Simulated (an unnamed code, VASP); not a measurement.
**One calculation of Sc2BP3, two programs**

```
Sc B P
1.0
     5.02589    0.00000    0.00000
    -2.51294    4.35255    0.00000
     0.00000    0.00000    4.50271
Sc B P
2 1 3
Direct
  0.66667 0.33333 0.00000
  0.33333 0.66667 0.00000
  0.00000 0.00000 0.00000
  0.00000 0.50000 0.50000
  0.50000 0.50000 0.50000
  0.50000 0.00000 0.50000
```

Change from the starting cell: species swapped into the LaMn2Ni3 type (P6/mmm, No. 191).

Alike in both runs: functional PBE; k mesh 6 × 6 × 4; occupations gaussian, width 0.1 eV; no spin polarisation.

The unnamed code relaxed the structure, and its values are those at the end. VASP's run is a single point on that final structure, the one shown.

```csv
,VASP,unnamed code
version,VASP 6.6.1,unnamed code
potentials or method,"VASP PAW PBE potentials, release 64 (Sc_sv, B, P)","scalar-relativistic, plane waves, PAW"
plane-wave cutoff (eV),520,420
valence electrons in the cell,40,40
```

```tsv
	VASP	unnamed code	unnamed code less VASP
gap on the k mesh at the Fermi level (eV)	none	none	-
pressure (GPa)	0.1	0.0	-0.11
```

A gap of «none» marks a metal or a gap that the smearing closes.

Time and hardware:

|  | unnamed code | VASP |
| --- | --- | --- |
| wall time | 13 s | not given |
| run on | 1 thread | 1 core |
| processor | Intel Xeon 6975P-C (Granite Rapids) | Intel Xeon 6975P-C (Granite Rapids) |
| launch command | `dft run input.yaml --threads 1 --pin off --max-ram 2560MiB --backend cpu --events-out ev --progress --plain --runs-dir out` | `mpirun -np 1 vasp_std > vasp.out` |

Each run was timed once on a host shared with other jobs, which can slow it. The unnamed code's time covers its whole relaxation, of 6 steps. The unnamed code was a development build.
